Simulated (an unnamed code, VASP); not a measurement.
MoS2 in VASP and in the unnamed code

```
Mo S
1.0
     1.60079    0.92422    6.23093
    -1.60079    0.92422    6.23093
     0.00000   -1.84844    6.23093
Mo S
1 2
Direct
  0.00000 0.00000 0.00000
  0.41700 0.41700 0.41700
  0.25000 0.25000 0.25000
```

Change from the starting cell: volume scaled by 1.04.

Alike in both runs: task single point; functional PBE; k mesh 10 × 10 × 10; occupations fermi-dirac, width 0.05 eV; no spin polarisation.

|  | VASP | unnamed code |
| --- | --- | --- |
| version | VASP 6.6.1 | unnamed code |
| potentials or method | VASP PAW PBE potentials, release 64 (Mo_sv, S), cutoff 520 eV | all-electron LAPW, scalar-relativistic |

VASP gave:

| Item | Value |
| --- | --- |
| gap on the k mesh at the Fermi level (eV) | 0.99 |
| least direct gap on the mesh (eV) | 1.86 |
| pressure (GPa) | -0.7 |
| traceless stress, the component that is largest in VASP (GPa) | 1.12 |
| rms of the force components (eV/Å) | 0.086 |

What did the unnamed code give for the same quantities?

gap on the k mesh at the Fermi level (eV): 0.98; least direct gap on the mesh (eV): 1.86; pressure (GPa): -0.6; traceless stress, the component that is largest in VASP (GPa): 1.15; rms of the force components (eV/Å): 0.081.

Atom by atom the forces differ by 0.006 eV/Å (rms over components). The unnamed code ran all-electron here, and VASP with PAW potentials.

How long it took:

|  | VASP | unnamed code |
| --- | --- | --- |
| wall time | not given | 61 s |
| run on | 1 core | 2 threads |
| processor | Intel Xeon Platinum 8375C (Ice Lake) | Arm Neoverse V1 |
| launch command | `mpirun -np 1 vasp_std > vasp.out` | `dft run input.yaml --threads 2 --pin off --max-ram 6144MiB --backend cpu --events-out ev --progress --plain --runs-dir out` |

Each time is that of a single run on a shared host, so it is rough. A time includes anything else that the run computed. The unnamed code was a development build. These times show the scale of the cost.
